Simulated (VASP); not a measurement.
Write the native input for VASP 6.6.1 that does the following.

```yaml
Task: relaxation of cell and atoms
Functional: PBE
Potentials_or_basis: VASP PAW PBE potentials, release 64 (Co_sv, H)
Cutoff: 690 eV
k_mesh: 18 × 18 × 8
Occupations: gaussian, width 0.1 eV
Spin: no spin polarisation
Dipole_correction: no
Further_INCAR_settings: ALGO = Normal; EDIFF = 1e-07; IBRION = 2; EDIFFG = -0.01; NSW = 100; ISIF = 3
```

The structure of CoH4 lies in POSCAR:

```
CoH4
1.0
    2.6348480565      0.0000000000      0.0000000000
   -1.3174240282      2.2818453520      0.0000000000
    0.0000000000      0.0000000000      5.7165446511
Co H
1 4
Direct
    0.0000000000      0.0000000000      0.0000000000
    0.3333333333      0.6666666667      0.1691321579
    0.3333333333      0.6666666667      0.8308678421
    0.6666666667      0.3333333333      0.8308678421
    0.6666666667      0.3333333333      0.1691321579
```

The cell was generated, and may not be a known phase.

The input as run:

INCAR

```
SYSTEM = CoH4
PREC = Accurate ; ENCUT = 690
EDIFF = 1E-7 ; ISMEAR = 0
SIGMA = 0.1 ; LREAL = .FALSE.
LASPH = .TRUE. ; NELM = 120
ALGO = Normal ; ISIF = 3
LWAVE = .FALSE. ; LCHARG = .FALSE.
GGA = PE ; IBRION = 2
NSW = 100 ; EDIFFG = -0.01
GGA_COMPAT = .FALSE. ; NELMIN = 4
```

KPOINTS

```
regular mesh
0
G
  18 18 8
  0 0 0
```

Potentials or basis: VASP PAW PBE potentials, release 64 (Co_sv, H).

Command:

```bash
$ cat potpaw_PBE.64/Co_sv/POTCAR potpaw_PBE.64/H/POTCAR > POTCAR
$ mpirun -np 1 vasp_std > vasp.out
```

Results of the run:

```yaml
Relaxed_volume: 6.13 Å³/atom
Relaxed_cell: a = 2.634 Å, b = 2.634 Å, c = 5.099 Å, α = 90.00°, β = 90.00°, γ = 120.00°
Space_group_after_relaxing_to_0.1_Å: P6/mmm (No. 191)
Energy_gained_by_relaxing: 1.0 meV/atom
Ionic_steps: 19
Pressure_after_relaxing: -0.2 GPa
Largest_force_after_relaxing: 0.006 eV/Å
Band_gap_on_the_k_mesh: zero (an odd number of electrons rules out a gap without spin polarisation)
```

Caveat: an odd number of electrons without spin polarisation forces a metal; a magnetic or distorted state may lie lower; the run has no spin polarisation.

Wall time 9 min on 1 thread of Intel(R) Xeon(R) 6975P-C (Granite Rapids), on a shared host, peak memory 0.29 GiB.
